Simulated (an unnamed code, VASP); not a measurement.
## BeZn3Te4: VASP beside the unnamed code

```
Be Zn Te
1.0
    -3.01878    3.01878    6.04343
     3.01878   -3.01878    6.04343
     3.01878    3.01878   -6.04343
Be Zn Te
1 3 4
Direct
  0.00000 0.00000 0.00000
  0.25000 0.75000 0.50000
  0.75000 0.25000 0.50000
  0.50000 0.50000 0.00000
  0.64580 0.64580 0.52997
  0.11582 0.11582 0.47003
  0.88418 0.35420 0.00000
  0.35420 0.88418 0.00000
```

Alike in both runs: functional PBE; k mesh 4 × 4 × 4; occupations gaussian, width 0.2 eV; no spin polarisation.

The unnamed code relaxed the structure, and its values are those at the end. VASP's run is a single point on that final structure, the one shown.

```csv
,VASP,unnamed code
version,VASP 6.6.1,unnamed code
potentials or method,"VASP PAW PBE potentials, release 64 (Be, Zn, Te)","scalar-relativistic, plane waves, PAW"
plane-wave cutoff (eV),520,420
valence electrons in the cell,62,102
```

The unnamed code gave:

| Item | Value |
| --- | --- |
| gap on the k mesh at the Fermi level (eV) | 1.62 |
| least direct gap on the mesh (eV) | 1.62 |
| pressure (GPa) | 0.2 |
| rms of the force components (eV/Å) | 0.006 |

**Question.** Which values does VASP return?

**Answer.** gap on the k mesh at the Fermi level (eV): 1.62; least direct gap on the mesh (eV): 1.62; pressure (GPa): 0.3; rms of the force components (eV/Å): 0.006.

VASP's potentials hold 62 valence electrons a cell and the unnamed code's 102, so a difference there can come from the potentials and not from the codes.

Spin-orbit coupling is off throughout.

Run times:

- unnamed code: 38 s of wall time on 1 thread of an Intel Xeon 6975P-C (Granite Rapids), started by `dft run input.yaml --threads 1 --pin off --max-ram 2560MiB --backend cpu --events-out ev --progress --plain --runs-dir out`.

Each run was timed once on a host shared with other jobs, which can slow it. The unnamed code's time covers its whole relaxation, of 4 steps. The unnamed code was a development build.
